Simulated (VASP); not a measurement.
# Zn3O (P4/mmm) in VASP: single point with PBE

Aim: the single point of Zn3O with PBE.

Everything below comes from runs of VASP 6.6.1. Logs are shortened: lines on timing, memory, paths and dates and some standing lists are left out, and cuts for length are marked.

## 1. The cell of the first run

The structure is tetragonal, space group P4/mmm (No. 123). Conventional cell: a = 4.075 Å, b = 4.075 Å, c = 3.188 Å, α = 90.00°, β = 90.00°, γ = 90.00°. Within 3.4 Å of Zn (site symmetry 4/mmm) lie 10 Zn at 2.59 to 3.19 Å and 4 O at 2.88 Å. Zn (site symmetry mmm) has 10 Zn at 2.59 to 3.19 Å and 4 O at 2.59 Å within 3.4 Å. O (site symmetry 4/mmm) has 12 Zn at 2.59 to 2.88 Å and 2 O at 3.19 Å within 3.4 Å.

The cell was generated, and may not be a known phase.

## 2. Single point, PBE

The input, INCAR:

```
  PREC = Accurate
  ENCUT = 600
  EDIFF = 1E-6
  ISMEAR = 0
  SIGMA = 0.2
  LREAL = F
  LASPH = T
  NELM = 120
  ALGO = Normal
  ISIF = 2
  LWAVE = F
  LCHARG = F
  GGA = PE
  NBANDS = 29
  GGA_COMPAT = F
```

The input, KPOINTS:

```
Automatic mesh
0
Gamma
  5 5 6
```

The input, POSCAR:

```
Zn3O
1.0
    4.0753431326      0.0000000000      0.0000000000
    0.0000000000      4.0753431326      0.0000000000
    0.0000000000      0.0000000000      3.1881373803
Zn O
3 1
Direct
    0.5000000000      0.5000000000      0.0000000000
    0.0000000000      0.5000000000      0.5000000000
    0.5000000000      0.0000000000      0.5000000000
    0.0000000000      0.0000000000      0.0000000000
```

Potentials or basis: VASP PAW PBE potentials, release 64 (Zn, O).

Command:

```console
cat potpaw_PBE.64/Zn/POTCAR potpaw_PBE.64/O/POTCAR > POTCAR
mpirun -np 1 vasp_std > vasp.out
```

OUTCAR:

```text
PREC = Accurate
   ENCUT = 600
   EDIFF = 1E-6
   ISMEAR = 0
   LREAL = F
   LASPH = T
   NELM = 120
   ISIF = 2
   GGA = PE

 ion  position               nearest neighbor table
   1  0.500  0.500  0.000-   2 2.59   3 2.59   2 2.59   3 2.59   3 2.59   3 2.59   2 2.59   2 2.59

   2  0.000  0.500  0.500-   1 2.59   1 2.59   1 2.59   1 2.59   3 2.88   3 2.88   3 2.88   3 2.88

   3  0.500  0.000  0.500-   1 2.59   1 2.59   1 2.59   1 2.59   2 2.88   2 2.88   2 2.88   2 2.88

   4  0.000  0.000  0.000-

  LATTYP: Found a simple tetragonal cell.
 ALAT       =     4.0753431326
 C/A-ratio  =     0.7822991283

  Lattice vectors:

 A1 = (   4.0753431326,   0.0000000000,   0.0000000000)
 A2 = (   0.0000000000,   4.0753431326,   0.0000000000)
 A3 = (   0.0000000000,   0.0000000000,   3.1881373803)

Analysis of symmetry for initial positions (statically):
=====================================================================
 Subroutine PRICEL returns:
 Original cell was already a primitive cell.

 Routine SETGRP: Setting up the symmetry group for a
 simple tetragonal supercell.

 Subroutine GETGRP returns: Found 16 space group operations
 (whereof 16 operations were pure point group operations)
 out of a pool of 16 trial point group operations.

The static configuration has the point symmetry D_4h.

Analysis of symmetry for dynamics (positions and initial velocities):
=====================================================================
 Subroutine PRICEL returns:
 Original cell was already a primitive cell.

 Routine SETGRP: Setting up the symmetry group for a
 simple tetragonal supercell.

 Subroutine GETGRP returns: Found 16 space group operations
 (whereof 16 operations were pure point group operations)
 out of a pool of 16 trial point group operations.

The dynamic configuration has the point symmetry D_4h.

 Subroutine INISYM returns: Found 16 space group operations
 (whereof 16 operations are pure point group operations),
 and found     1 'primitive' translations

----------------------------------------------------------------------------------------

                                     Primitive cell

  volume of cell :      52.9499

  direct lattice vectors                    reciprocal lattice vectors
     4.075343133  0.000000000  0.000000000     0.245378111  0.000000000  0.000000000
     0.000000000  4.075343133  0.000000000     0.000000000  0.245378111  0.000000000
     0.000000000  0.000000000  3.188137380     0.000000000  0.000000000  0.313662769

  length of vectors
     4.075343133  4.075343133  3.188137380     0.245378111  0.245378111  0.313662769

  position of ions in fractional coordinates (direct lattice)
     0.500000000  0.500000000  0.000000000
     0.000000000  0.500000000  0.500000000
     0.500000000  0.000000000  0.500000000
     0.000000000  0.000000000  0.000000000

  ion indices of the primitive-cell ions
   primitive index   ion index
                 1           1
                 2           2
                 3           3
                 4           4

----------------------------------------------------------------------------------------

 KPOINTS: Automatic mesh

Automatic generation of k-mesh.
 Grid dimensions read from file:
 generate k-points for:    5    5    6

 Generating k-lattice:

  Cartesian coordinates                     Fractional coordinates (reciprocal lattice)
     0.049075622  0.000000000  0.000000000     0.200000000  0.000000000  0.000000000
     0.000000000  0.049075622  0.000000000     0.000000000  0.200000000  0.000000000
     0.000000000  0.000000000  0.052277128     0.000000000  0.000000000  0.166666667

  Length of vectors
     0.049075622  0.049075622  0.052277128

  Shift w.r.t. Gamma in fractional coordinates (k-lattice)
     0.000000000  0.000000000  0.000000000

 Subroutine IBZKPT returns following result:
 ===========================================

 Found     24 irreducible k-points:

 Following reciprocal coordinates:
            Coordinates               Weight
  0.000000  0.000000  0.000000      1.000000
  0.200000  0.000000  0.000000      4.000000
  0.400000  0.000000  0.000000      4.000000
  0.200000  0.200000  0.000000      4.000000
  0.400000  0.200000  0.000000      8.000000
  0.400000  0.400000  0.000000      4.000000
[... 16 lines left out ...]
  0.400000  0.200000  0.500000      8.000000
  0.400000  0.400000  0.500000      4.000000
   k-points           NKPTS =     24   k-points in BZ     NKDIM =     24   number of bands    NBANDS=     29
   number of dos      NEDOS =    301   number of ions     NIONS =      4
   total plane-waves  NPLWV =  36288
   dimension x,y,z NGX =    36 NGY =   36 NGZ =   28
   dimension x,y,z NGXF=    72 NGYF=   72 NGZF=   56
   ions per type =               3   1
   NGX,Y,Z   is equivalent  to a cutoff of  14.69, 14.69, 14.60 a.u.
   NGXF,Y,Z  is equivalent  to a cutoff of  29.37, 29.37, 29.20 a.u.
 SYSTEM =  unknown system
   PREC   = accura    normal or accurate (medium, high low for compatibility)
   ISTART =      0    job   : 0-new  1-cont  2-samecut
   ICHARG =      2    charge: 1-file 2-atom 10-const
   ISPIN  =      1    spin polarized calculation?
   LNONCOLLINEAR =      F non collinear calculations
   LSORBIT =      F    spin-orbit coupling
   LASPH  =      T    aspherical Exc in radial PAW
   ENCUT  =  600.0 eV  44.10 Ry    6.64 a.u.   8.14  8.14  6.37*2*pi/ulx,y,z
   NELM   =    120;   NELMIN=  2; NELMDL= -5     # of ELM steps
   EDIFF  = 0.1E-05   stopping-criterion for ELM
   LREAL  =      F    real-space projection
   EDIFFG = 0.1E-04   stopping-criterion for IOM
   NSW    =      0    number of steps for IOM
   IBRION =     -1    ionic relax: 0-MD 1-quasi-New 2-CG
   NFREE  =      0    steps in history (QN), initial steepest desc. (CG)
   ISIF   =      2    stress and relaxation
   ISYM   =      2    0-nonsym 1-usesym 2-fastsym
   POTIM  = 0.5000    time-step for ionic-motion
   TEBEG  =    0.0;   TEEND  =   0.0 temperature during run
   PSTRESS=    0.0 pullay stress
   NELECT =      42.0000    total number of electrons
   NUPDOWN=      -1.0000    fix difference up-down
   EMIN   =  10.00;   EMAX   =-10.00  energy-range for DOS
   EFERMI =   0.00;   METHOD = LEGACY
   ISMEAR =     0;   SIGMA  =   0.20  broadening in eV -4-tet -1-fermi 0-gaus
   EFERMI_NEDOS =   21; number of points for ismear=-14 and -15
   IALGO  =     38    algorithm
   IMIX   =      4    mixing-type and parameters
     AMIX     =   0.40;   BMIX     =  1.00
     AMIX_MAG =   1.60;   BMIX_MAG =  1.00
  volume/ion in A,a.u.               =      13.24        89.33
  Fermi-wavevector in a.u.,A,eV,Ry     =   1.515431  2.863749 31.246198  2.296531
  Thomas-Fermi vector in A             =   2.624956
   LORBIT       =      0    0 simple, 1 ext, 2 COOP (PROOUT), +10 PAW based schemes
   GGA     = PE    functional components
   LHFCALC =     F    Hartree Fock is set to
   AEXX    =    0.0000 exact exchange contribution
   IVDW    =     0    specifies the selected vdW correction
   LEPSILON=     F    determine dielectric tensor
   LRPA    =     F    only Hartree local field effects (RPA)
 non-spin polarized calculation
 Gauss-broadening in eV      SIGMA  =   0.20
  energy-cutoff  :      600.00
  volume of cell :       52.95
 maximum number of plane-waves:      1785
 NGX is ok and might be reduce to    36
   NGX = 17   NGY = 17   NGZ = 13

 number of electron      41.9999945 magnetization

 Free energy of the ion-electron system (eV)
  ---------------------------------------------------
  ext. energy  EPLUGINS =         0.00000000
  ---------------------------------------------------
  free energy    TOTEN  =        -8.13923413 eV

  energy without entropy =       -8.11439046  energy(sigma->0) =       -8.12681230

 E-fermi :   3.0924     XC(G=0): -11.6064

 val. band max:        3.0907101610   @ k =   0.4000   0.4000   0.3333
 cond. band min:       3.2158542261   @ k =   0.2000   0.2000   0.0000
 fundamental gap:      0.1251440650
 Fermi energy:         3.0924464876

 k-point     1 :       0.0000    0.0000    0.0000
  band No.  band energies     occupation
      1     -14.6406      2.00000
      2      -6.3082      2.00000
      3      -5.2357      2.00000
      4      -5.1722      2.00000
      5      -5.1722      2.00000
      6      -5.0964      2.00000
[... 21 lines left out ...]
     28      13.1857      0.00000
     29      14.2508      0.00000

 k-point     2 :       0.2000    0.0000    0.0000
  band No.  band energies     occupation
      1     -14.5966      2.00000
      2      -6.1948      2.00000
      3      -5.2344      2.00000
      4      -5.1616      2.00000
      5      -5.0697      2.00000
      6      -5.0623      2.00000
[... 21 lines left out ...]
     28      13.4013      0.00000
     29      14.4244      0.00000

 k-point     3 :       0.4000    0.0000    0.0000
  band No.  band energies     occupation
      1     -14.5233      2.00000
      2      -6.0566      2.00000
      3      -5.2816      2.00000
      4      -5.1440      2.00000
      5      -4.9883      2.00000
      6      -4.8121      2.00000
[... 21 lines left out ...]
     28      13.2586      0.00000
     29      14.3038      0.00000

 k-point     4 :       0.2000    0.2000    0.0000
  band No.  band energies     occupation
      1     -14.5569      2.00000
      2      -6.0386      2.00000
      3      -5.1574      2.00000
      4      -5.0993      2.00000
      5      -5.0778      2.00000
      6      -5.0390      2.00000
[... 597 lines left out ...]
     28      12.0168      0.00000
     29      13.6629      0.00000

 k-point    23 :       0.4000    0.2000    0.5000
  band No.  band energies     occupation
      1     -14.2090      2.00000
      2      -5.3756      2.00000
      3      -5.2289      2.00000
      4      -5.1337      2.00000
      5      -4.9770      2.00000
      6      -4.8339      2.00000
[... 21 lines left out ...]
     28      13.3557      0.00000
     29      14.7023      0.00000

 k-point    24 :       0.4000    0.4000    0.5000
  band No.  band energies     occupation
      1     -14.1973      2.00000
      2      -5.4429      2.00000
      3      -5.4035      2.00000
      4      -5.1289      2.00000
      5      -5.1100      2.00000
      6      -4.7851      2.00000
[... 21 lines left out ...]
     28      15.8863      0.00000
     29      16.9366      0.00000

------------------------ aborting loop because EDIFF is reached ----------------------------------------

  FORCE on cell =-STRESS in cart. coord.  units (eV):
  Direction    XX          YY          ZZ          XY          YZ          ZX
  --------------------------------------------------------------------------------------
  -------------------------------------------------------------------------------------
  Total       -0.0015507     -0.0015507     -0.0750788      0.0000000      0.0000000      0.0000000
  in kB       -0.0469215     -0.0469215     -2.2717609      0.0000000      0.0000000      0.0000000
  external PRESSURE =      -0.7885346 kB  Pullay stress =       0.0000000 kB

 VOLUME and BASIS-vectors are now :
 -----------------------------------------------------------------------------
  energy-cutoff  :      600.00
  volume of cell :       52.95
      direct lattice vectors                 reciprocal lattice vectors
     4.075343133  0.000000000  0.000000000     0.245378111  0.000000000  0.000000000
     0.000000000  4.075343133  0.000000000     0.000000000  0.245378111  0.000000000
     0.000000000  0.000000000  3.188137380     0.000000000  0.000000000  0.313662769

 POSITION                                       TOTAL-FORCE (eV/Angst)
 -----------------------------------------------------------------------------------
      2.03767      2.03767      0.00000         0.000000      0.000000      0.000000
      0.00000      2.03767      1.59407         0.000000      0.000000      0.000000
      2.03767      0.00000      1.59407         0.000000      0.000000      0.000000
      0.00000      0.00000      0.00000         0.000000      0.000000      0.000000
 -----------------------------------------------------------------------------------
    total drift:                                0.000000      0.000000      0.000000

  FREE ENERGIE OF THE ION-ELECTRON SYSTEM (eV)
  ---------------------------------------------------
  free  energy   TOTEN  =        -8.1392341319 eV

  energy  without entropy=       -8.1143904618  energy(sigma->0) =       -8.12681230
```

Wall time 70 s (1 thread of Intel Xeon (Emerald Rapids), shared host); peak memory 0.19 GiB.

Results:

* Free energy: -8.1392 eV
* Pressure: -0.1 GPa
* Band gap on the k mesh: zero (bands 21 and 22 overlap by 1.33 eV)

Stress tensor (GPa, compression positive):
```
 0.00  0.00  0.00
 0.00  0.00  0.00
 0.00  0.00 -0.23
```

The gap in the log of VASP goes by the Fermi energy; the results here count the filled bands.